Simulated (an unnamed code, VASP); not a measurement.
**AlBP2: VASP beside the unnamed code**

Contents of POSCAR:

```
AlBP2
1.0
    3.4921110836      0.0000000000      0.0000000000
    0.0000000000      3.4921110836      0.0000000000
    0.0000000000      0.0000000000      5.2135754173
B P Al
1 2 1
Direct
    0.0000000000      0.0000000000      0.0000000000
    0.0000000000      0.5000000000      0.2091361165
    0.5000000000      0.0000000000      0.7908638835
    0.5000000000      0.5000000000      0.5000000000
```

File INCAR.step1:

```
SYSTEM = AlBP2
ALGO = Normal
EDIFF = 1E-5
ENCUT = 420
GGA = PE
GGA_COMPAT = .FALSE.
ISIF = 2
ISMEAR = 0
LASPH = .TRUE.
LCHARG = .FALSE.
LREAL = .FALSE.
LWAVE = .TRUE.
NBANDS = 16
NELM = 120
PREC = Accurate
SIGMA = 0.01
```

Contents of INCAR.step2:

```
SYSTEM = AlBP2
ALGO = Normal
EDIFF = 1E-6
ENCUT = 420
GGA = PE
GGA_COMPAT = .FALSE.
HFSCREEN = 0.2079
ISIF = 2
ISMEAR = 0
ISTART = 1
LASPH = .TRUE.
LCHARG = .FALSE.
LHFCALC = .TRUE.
LREAL = .FALSE.
LWAVE = .FALSE.
NBANDS = 16
NELM = 120
PREC = Accurate
PRECFOCK = Normal
SIGMA = 0.01
```

Contents of KPOINTS:

```
k-points
0
G
  4 4 2
  0 0 0
```

Input for the unnamed code:

```yaml
crystal:
  lattice:
    - [3.4921110836, 0.0, 0.0]
    - [0.0, 3.4921110836, 0.0]
    - [0.0, 0.0, 5.2135754173]
  atoms:
    - { symbol: B, position: [0.0, 0.0, 0.0] }
    - { symbol: P, position: [0.0, 0.5, 0.2091361165] }
    - { symbol: Al, position: [0.5, 0.5, 0.5] }
    - { symbol: P, position: [0.5, 0.0, 0.7908638835] }
kpoints:
  mp_grid: { grid: [4, 4, 2] }
hamiltonian:
  xc: hse06
scf:
  occupations: { method: fixed }
  n_extra_bands: 5
output:
  forces: true
  stress: true
  eigenvalues: true
```

Alike in both runs: task single point; functional HSE06; k mesh 4 × 4 × 2; no spin polarisation.

|  | VASP | unnamed code |
| --- | --- | --- |
| version | VASP 6.6.1 | unnamed code |
| potentials or method | VASP PAW PBE potentials, release 64 (B, P, Al) | plane waves, PAW |
| plane-wave cutoff (eV) | 420 | 420 |
| occupations | gaussian, width 0.01 eV | fixed |
| valence electrons in the cell | 16 | 16 |

```tsv
	VASP	unnamed code	unnamed code less VASP
gap on the k mesh at the Fermi level (eV)	1.54	1.53	-0.001
rms of the force components (eV/Å)	0.052	0.055	+0.0030
```

The unnamed code's warnings: stress exchange threshold loose, stress scf threshold loose.

The k mesh is coarse, so the values compare programs but aren't converged.

How long it took:

|  | VASP | unnamed code |
| --- | --- | --- |
| wall time | not given | 9.4 s |
| run on | 1 core | 4 threads |
| processor | Intel Xeon 8481C | Arm Neoverse N1 |
| launch command | `mpirun -np 1 vasp_std > vasp.out` | `dft run input.yaml --threads 4 --pin off --max-ram 3686MiB --backend cpu --events-out ev --progress --plain --runs-dir out` |

Each time is that of a single run on a host shared with other jobs, which can slow it. A time includes anything else that the run computed. The unnamed code was a development build. These times show the scale of the cost.
